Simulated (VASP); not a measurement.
# GaN in VASP: relaxation of the atoms with PBE+D3(BJ)

Aim: the relaxation of the atoms of GaN with PBE+D3(BJ).

Program: VASP 6.6.1. These are calculated values, not measurements. Logs are shortened: lines on timing, memory, paths and dates and some standing lists are left out, and cuts for length are marked.

## Step 1: The cell of the first run

The cell holds a slab with vacuum, 4 atoms: a = 3.207 Å, b = 3.207 Å, c = 17.500 Å, α = 90.00°, β = 90.00°, γ = 120.00°.

## Step 2: Relaxation of the atoms, PBE+D3(BJ) (layers slid over each other)

Input file INCAR:

```
SYSTEM = GaN
PREC = Accurate
ENCUT = 520
EDIFF = 1E-7
ISMEAR = 0
SIGMA = 0.05
LREAL = .False.
LASPH = .True.
NELM = 120
ALGO = Normal
ISIF = 2
LWAVE = .False.
LCHARG = .False.
LDIPOL = .True.
IDIPOL = 3
DIPOL = 0.5 0.5 0.355
GGA = PE
IVDW = 12
IBRION = 2
NSW = 40
EDIFFG = -0.003
GGA_COMPAT = .False.
NELMIN = 4
NELMDL = -8
```

Input file KPOINTS:

```
regular mesh
0
Gamma
  9 9 1
  0 0 0
```

Input file POSCAR:

```
GaN
1.0
    3.2065728721      0.0000000000      0.0000000000
   -1.6032864360      2.7769735663      0.0000000000
    0.0000000000      0.0000000000     17.5000000000
Ga N
2 2
Selective dynamics
Direct
    0.3333333333      0.6666666667      0.2571428571  F F F
    1.0000000000      1.0000000000      0.4536681160  F F T
    0.6666666667      0.3333333333      0.2560941515  F F T
    0.6666666667      1.3333333333      0.4547244517  F F T
```

Potentials or basis: VASP PAW PBE potentials, release 64 (Ga_d, N).

Command:

```sh
$ cat potpaw_PBE.64/Ga_d/POTCAR potpaw_PBE.64/N/POTCAR > POTCAR
$ mpirun -np 1 vasp_std > vasp.out
```

OUTCAR:

```text
SYSTEM = GaN
   PREC = Accurate
   ENCUT = 520
   EDIFF = 1E-7
   ISMEAR = 0
   LREAL = .False.
   LASPH = .True.
   NELM = 120
   ISIF = 2
   GGA = PE
   IVDW = 12
   IBRION = 2
   NSW = 40
   EDIFFG = -0.003
   NELMIN = 4
   NELMDL = -8
 IVDW          = 12

 ion  position               nearest neighbor table
   1  0.333  0.667  0.257-   3 1.85   3 1.85   3 1.85
   2  0.000  0.000  0.454-   4 1.85   4 1.85   4 1.85
   3  0.667  0.333  0.256-   1 1.85   1 1.85   1 1.85
   4  0.667  0.333  0.455-   2 1.85   2 1.85   2 1.85

  LATTYP: Found a hexagonal cell.
 ALAT       =     3.2065728721
 C/A-ratio  =     5.4575400897

  Lattice vectors:

 A1 = (   3.2065728721,   0.0000000000,   0.0000000000)
 A2 = (  -1.6032864360,   2.7769735663,   0.0000000000)
 A3 = (   0.0000000000,   0.0000000000,  17.5000000000)

Analysis of symmetry for initial positions (statically):
=====================================================================
 Subroutine PRICEL returns:
 Original cell was already a primitive cell.

 Routine SETGRP: Setting up the symmetry group for a
 hexagonal supercell.

 Subroutine GETGRP returns: Found 12 space group operations
 (whereof  6 operations were pure point group operations)
 out of a pool of 24 trial point group operations.

The static configuration has the point symmetry C_3v.
 The point group associated with its full space group is D_3d.

Analysis of symmetry for dynamics (positions and initial velocities):
=====================================================================
 Subroutine PRICEL returns:
 Original cell was already a primitive cell.

 Routine SETGRP: Setting up the symmetry group for a
 hexagonal supercell.

 Subroutine GETGRP returns: Found 12 space group operations
 (whereof  6 operations were pure point group operations)
 out of a pool of 24 trial point group operations.

The dynamic configuration has the point symmetry C_3v.
 The point group associated with its full space group is D_3d.

Analysis of constrained symmetry for selective dynamics:
=====================================================================
 Subroutine PRICEL returns:
 Original cell was already a primitive cell.

 Routine SETGRP: Setting up the symmetry group for a
 hexagonal supercell.

 Subroutine GETGRP returns: Found  6 space group operations
 (whereof  6 operations were pure point group operations)
 out of a pool of 24 trial point group operations.

The constrained configuration has the point symmetry C_3v.

 Subroutine INISYM returns: Found  6 space group operations
 (whereof  6 operations are pure point group operations),
 and found     1 'primitive' translations

----------------------------------------------------------------------------------------

                                     Primitive cell

  volume of cell :     155.8299

  direct lattice vectors                    reciprocal lattice vectors
     3.206572872  0.000000000  0.000000000     0.311859434  0.180052128  0.000000000
    -1.603286436  2.776973566  0.000000000     0.000000000  0.360104256  0.000000000
     0.000000000  0.000000000 17.500000000     0.000000000  0.000000000  0.057142857

  length of vectors
     3.206572872  3.206572872 17.500000000     0.360104256  0.360104256  0.057142857

  position of ions in fractional coordinates (direct lattice)
     0.333333333  0.666666667  0.257142857
     0.000000000  0.000000000  0.453668116
     0.666666667  0.333333333  0.256094152
     0.666666667  0.333333333  0.454724452

  ion indices of the primitive-cell ions
   primitive index   ion index
                 1           1
                 2           2
                 3           3
                 4           4

----------------------------------------------------------------------------------------

 KPOINTS: regular mesh

Automatic generation of k-mesh.
 Grid dimensions read from file:
 generate k-points for:    9    9    1

 Generating k-lattice:

  Cartesian coordinates                     Fractional coordinates (reciprocal lattice)
     0.034651048  0.020005792  0.000000000     0.111111111 -0.000000000  0.000000000
     0.000000000  0.040011584  0.000000000     0.000000000  0.111111111  0.000000000
     0.000000000  0.000000000  0.057142857     0.000000000  0.000000000  1.000000000

  Length of vectors
     0.040011584  0.040011584  0.057142857

  Shift w.r.t. Gamma in fractional coordinates (k-lattice)
     0.000000000  0.000000000  0.000000000

 Subroutine IBZKPT returns following result:
 ===========================================

 Found     12 irreducible k-points:

 Following reciprocal coordinates:
            Coordinates               Weight
  0.000000  0.000000  0.000000      1.000000
  0.111111  0.000000  0.000000      6.000000
  0.222222  0.000000  0.000000      6.000000
  0.333333  0.000000  0.000000      6.000000
  0.444444  0.000000  0.000000      6.000000
  0.111111  0.111111  0.000000      6.000000
  0.222222  0.111111  0.000000     12.000000
  0.333333  0.111111  0.000000     12.000000
  0.444444  0.111111  0.000000      6.000000
  0.222222  0.222222  0.000000      6.000000
  0.333333  0.222222  0.000000     12.000000
  0.333333  0.333333  0.000000      2.000000
   k-points           NKPTS =     12   k-points in BZ     NKDIM =     12   number of bands    NBANDS=     22
   number of dos      NEDOS =    301   number of ions     NIONS =      4
   total plane-waves  NPLWV =  80640
   dimension x,y,z NGX =    24 NGY =   24 NGZ =  140
   dimension x,y,z NGXF=    48 NGYF=   48 NGZF=  280
   ions per type =               2   2
   NGX,Y,Z   is equivalent  to a cutoff of  12.44, 12.44, 13.30 a.u.
   NGXF,Y,Z  is equivalent  to a cutoff of  24.89, 24.89, 26.60 a.u.
 SYSTEM =  GaN
   PREC   = accura    normal or accurate (medium, high low for compatibility)
   ISTART =      0    job   : 0-new  1-cont  2-samecut
   ICHARG =      2    charge: 1-file 2-atom 10-const
   ISPIN  =      1    spin polarized calculation?
   LNONCOLLINEAR =      F non collinear calculations
   LSORBIT =      F    spin-orbit coupling
   LASPH  =      T    aspherical Exc in radial PAW
   ENCUT  =  520.0 eV  38.22 Ry    6.18 a.u.   5.96  5.96 32.54*2*pi/ulx,y,z
   NELM   =    120;   NELMIN=  4; NELMDL= -8     # of ELM steps
   EDIFF  = 0.1E-06   stopping-criterion for ELM
   LREAL  =      F    real-space projection
   EDIFFG = -.3E-02   stopping-criterion for IOM
   NSW    =     40    number of steps for IOM
   IBRION =      2    ionic relax: 0-MD 1-quasi-New 2-CG
   NFREE  =      1    steps in history (QN), initial steepest desc. (CG)
   ISIF   =      2    stress and relaxation
   ISYM   =      2    0-nonsym 1-usesym 2-fastsym
   POTIM  = 0.5000    time-step for ionic-motion
   TEBEG  =    0.0;   TEEND  =   0.0 temperature during run
   PSTRESS=    0.0 pullay stress
   NELECT =      36.0000    total number of electrons
   NUPDOWN=      -1.0000    fix difference up-down
   EMIN   =  10.00;   EMAX   =-10.00  energy-range for DOS
   EFERMI =   0.00;   METHOD = LEGACY
   ISMEAR =     0;   SIGMA  =   0.05  broadening in eV -4-tet -1-fermi 0-gaus
   EFERMI_NEDOS =   21; number of points for ismear=-14 and -15
   IALGO  =     38    algorithm
   IMIX   =      4    mixing-type and parameters
     AMIX     =   0.40;   BMIX     =  1.00
     AMIX_MAG =   1.60;   BMIX_MAG =  1.00
  volume/ion in A,a.u.               =      38.96       262.90
  Fermi-wavevector in a.u.,A,eV,Ry     =   1.004520  1.898268 13.729107  1.009061
  Thomas-Fermi vector in A             =   2.137141
   LORBIT       =      0    0 simple, 1 ext, 2 COOP (PROOUT), +10 PAW based schemes
   GGA     = PE    functional components
   LHFCALC =     F    Hartree Fock is set to
   AEXX    =    0.0000 exact exchange contribution
   IVDW    =    12    specifies the selected vdW correction
   LEPSILON=     F    determine dielectric tensor
   LRPA    =     F    only Hartree local field effects (RPA)
 conjugate gradient relaxation of ions
 non-spin polarized calculation
 Gauss-broadening in eV      SIGMA  =   0.05
  energy-cutoff  :      520.00
  volume of cell :      155.83
 maximum number of plane-waves:      4254
 NGX is ok and might be reduce to    24
   NGX = 11   NGY = 11   NGZ = 65

--------------------------------------- Ionic step        1  -------------------------------------------

 number of electron      35.9999994 magnetization

 Free energy of the ion-electron system (eV)
  ---------------------------------------------------
  ext. energy  EPLUGINS =         0.00000000
  ---------------------------------------------------
  free energy    TOTEN  =       -22.82440721 eV

  energy without entropy =      -22.82440721  energy(sigma->0) =      -22.82440721

------------------------ aborting loop because EDIFF is reached ----------------------------------------

 Edisp (eV)   -0.53066

 E8    (eV) :    -0.2228
[... 111 lines left out ...]
  FREE ENERGIE OF THE ION-ELECTRON SYSTEM (eV)
  ---------------------------------------------------
  free  energy   TOTEN  =       -23.3584526251 eV

  energy  without entropy=      -23.3584526251  energy(sigma->0) =      -23.35845263

 vacuum level on the upper side and lower side of the slab       (xc-potential included)         0.009        -0.092

 dipolmoment           0.000000      0.000000      0.000043 electrons x Angstroem

[... ionic steps 4 to 17 ...]

--------------------------------------- Ionic step       18  -------------------------------------------

 number of electron      35.9999993 magnetization

------------------------ aborting loop because EDIFF is reached ----------------------------------------
[... 79 lines left out ...]
--------------------------------------- Ionic step       20  -------------------------------------------

 number of electron      35.9999993 magnetization

 dipolmoment           0.000000      0.000000     -0.000018 electrons x Angstroem

 Free energy of the ion-electron system (eV)
  ---------------------------------------------------
  ext. energy  EPLUGINS =         0.00000000
  ---------------------------------------------------
  free energy    TOTEN  =       -22.88600949 eV

  energy without entropy =      -22.88600949  energy(sigma->0) =      -22.88600949

 E-fermi :  -1.8638     XC(G=0):  -4.5119

 val. band max:       -2.1360261152   @ k =   0.3333   0.3333   0.0000
 cond. band min:      -0.4822584037   @ k =   0.0000   0.0000   0.0000
 fundamental gap:      1.6537677114
 Fermi energy:        -1.8638298788

 k-point     1 :       0.0000    0.0000    0.0000
  band No.  band energies     occupation
      1     -17.6193      2.00000
      2     -17.5893      2.00000
      3     -15.6809      2.00000
      4     -15.6809      2.00000
      5     -15.6804      2.00000
      6     -15.6803      2.00000
[... 289 lines left out ...]
     21       4.9455      0.00000
     22       4.9456      0.00000

------------------------ aborting loop because EDIFF is reached ----------------------------------------

 vacuum level on the upper side and lower side of the slab       (xc-potential included)        -0.116        -0.109

 Edisp (eV)   -0.49599

 E8    (eV) :    -0.2066

  FORCE on cell =-STRESS in cart. coord.  units (eV):
  Direction    XX          YY          ZZ          XY          YZ          ZX
  --------------------------------------------------------------------------------------
  -------------------------------------------------------------------------------------
  Total      -0.28076    -0.28076    -0.02564    -0.00000    -0.00000     0.00000
  in kB      -2.88665    -2.88665    -0.26363    -0.00000    -0.00000     0.00000
  external pressure =       -2.01 kB  Pullay stress =        0.00 kB
[... 19 lines left out ...]
  FREE ENERGIE OF THE ION-ELECTRON SYSTEM (eV)
  ---------------------------------------------------
  free  energy   TOTEN  =       -23.3820010168 eV

  energy  without entropy=      -23.3820010168  energy(sigma->0) =      -23.38200102

 reached required accuracy - stopping structural energy minimisation

 vacuum level on the upper side and lower side of the slab         2.922         2.926
```

Wall time 23 min (1 thread of Oxide Virtual Turin-like, shared host); peak memory 0.26 GiB.

Results:

```yaml
Free_energy: -23.3820 eV
Energy_gained_by_relaxing: 6.7 meV/atom
Ionic_steps: 20
Band_gap_on_the_k_mesh: 1.65 eV (least direct gap 2.13 eV)
Dispersion_energy_per_atom: -0.124 eV
```

The path:
```tsv
step	energy change (eV)	largest force on free atoms (eV/Å)	pressure (GPa)
1	0.0000	0.0948	-0.03
2	-0.0010	0.0890	-0.04
3	-0.0034	0.0803	-0.05
4	-0.0062	0.0854	-0.08
5	-0.0037	0.2579	-0.15
6	-0.0066	0.1254	-0.10
7	-0.0081	0.1208	-0.10
8	-0.0121	0.1054	-0.12
9	-0.0179	0.0985	-0.14
10	-0.0210	0.1900	-0.19
11	-0.0228	0.1601	-0.19
12	-0.0261	0.0687	-0.20
13	-0.0234	0.1114	-0.22
14	-0.0265	0.0511	-0.20
15	-0.0265	0.0500	-0.20
16	-0.0267	0.0369	-0.20
17	-0.0269	0.0120	-0.20
18	-0.0269	0.0049	-0.20
19	-0.0269	0.0048	-0.20
20	-0.0269	0.0019	-0.20
```

Final structure:
```
Ga N
1.0
     3.20657    0.00000    0.00000
    -1.60329    2.77697    0.00000
     0.00000    0.00000   17.50000
Ga N
2 2
Direct
  0.33333 0.66667 0.25714
  0.00000 0.00000 0.47533
  0.66667 0.33333 0.25650
  0.66667 0.33333 0.47598
```

Caveat: the cell differs from its parent crystal (layers slid over each other).
